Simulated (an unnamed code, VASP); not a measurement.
# BaTe: VASP beside the unnamed code

```xyz
2
Lattice="-0.0177 3.5324 3.5324 3.5324 -0.0177 3.5324 3.5147 3.5147 0.0000" Properties=species:S:1:pos:R:3 pbc="T T T"
Ba    0.0000    0.0000    0.0000
Te    3.5147    3.5147    3.5324
```

Change from the starting cell: shear_xy strain -1.0%.

Alike in both runs: task single point; functional r2SCAN; k mesh 6 × 6 × 6; no spin polarisation.

|  | VASP | unnamed code |
| --- | --- | --- |
| version | VASP 6.6.1 | unnamed code |
| potentials or method | VASP PAW PBE potentials, release 64 (Ba_sv, Te) | plane waves, PAW |
| plane-wave cutoff (eV) | 550 | 500 |
| occupations | gaussian, width 0.01 eV | fixed |
| valence electrons in the cell | 16 | 26 |

```tsv
	VASP	unnamed code	unnamed code less VASP
gap on the k mesh at the Fermi level (eV)	1.91	1.99	+0.073
pressure (GPa)	0.3	0.0	-0.32
traceless stress, the component that is largest in VASP (GPa)	0.12	0.12	+0.001
```

VASP's potentials were made for PBE, not for r2SCAN. VASP's potentials hold 16 valence electrons a cell and the unnamed code's 26, so a difference there can come from the potentials and not from the codes.

Spin-orbit coupling is off throughout.

Cost of the runs:

|  | VASP | unnamed code |
| --- | --- | --- |
| wall time | not given | 1.3 s |
| run on | 1 core | 4 threads |
| processor | Intel Xeon Platinum 8488C (Sapphire Rapids) | AMD EPYC 9R45 (Zen 5) |
| launch command | `mpirun -np 1 vasp_std > vasp.out` | `dft run input.yaml --threads 4 --pin off --max-ram 4608MiB --backend cpu --events-out ev --progress --plain --runs-dir out` |

Each time is that of a single run on a shared host, so it is rough. A run may also have computed things that aren't shown. The unnamed code was a development build. These times show the scale of the cost.
